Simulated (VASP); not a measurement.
Set up this calculation in VASP 6.6.1, as the native input.

```
Task                   : single point
Functional             : r2SCAN
Potentials or basis    : VASP PAW PBE potentials, release 64 (Cr_pv)
Cutoff                 : 550 eV
k mesh                 : 12 × 12 × 12
Occupations            : fermi-dirac, width 0.1 eV
Spin                   : no spin polarisation
Dipole correction      : no
Further INCAR settings : ALGO = Normal; EDIFF = 1e-06; NBANDS = 19
```

The system is Cr.

```xyz
2
Lattice="0.0000 2.5227 2.5227 2.5227 0.0000 2.5227 2.5227 2.5227 0.0000" Properties=species:S:1:pos:R:3 pbc="T T T"
Cr    0.6307    0.6307    0.6307
Cr    4.4147    4.4147    4.4147
```

This isn't the form of Cr at room conditions, which is bcc.

The input as run:

POSCAR

```
Cr
1.0
    0.0000000000      2.5227133963      2.5227133963
    2.5227133963      0.0000000000      2.5227133963
    2.5227133963      2.5227133963      0.0000000000
Cr
2
Direct
    0.1250000000      0.1250000000      0.1250000000
    0.8750000000      0.8750000000      0.8750000000
```

INCAR.step1

```
  ALGO = Normal
  EDIFF = 1E-5
  ENCUT = 550
  GGA = PE
  GGA_COMPAT = False
  ISMEAR = -1
  LASPH = True
  LCHARG = False
  LREAL = False
  LWAVE = True
  NBANDS = 19
  NELM = 120
  PREC = Accurate
  SIGMA = 0.1
```

INCAR.step2

```
  ALGO = Normal
  EDIFF = 1E-6
  ENCUT = 550
  GGA_COMPAT = False
  ISIF = 2
  ISMEAR = -1
  ISTART = 1
  LASPH = True
  LCHARG = False
  LMIXTAU = True
  LREAL = False
  LWAVE = False
  METAGGA = R2SCAN
  NBANDS = 19
  NELM = 120
  PREC = Accurate
  SIGMA = 0.1
```

KPOINTS

```
k-points
0
Gamma
  12 12 12
```

Potentials or basis: VASP PAW PBE potentials, release 64 (Cr_pv).

Run with:

```bash
$ cat potpaw_PBE.64/Cr_pv/POTCAR > POTCAR
$ cp INCAR.step1 INCAR
$ mpirun -np 1 vasp_std > vasp.out
$ cp INCAR.step2 INCAR
$ mpirun -np 1 vasp_std > vasp.out
```

Results of the run:

```
Pressure               : 1.3 GPa
Band gap on the k mesh : zero (bands 12 and 13 overlap by 0.61 eV)
```

Caveat: the PAW data sets were made with another functional, which shifts forces and pressure a little; the run has no spin polarisation.

Wall time 2.9 min on 1 thread of Intel(R) Xeon(R) Platinum 8375C CPU @ 2.90GHz (Ice Lake) (shared host), peak memory 0.18 GiB.
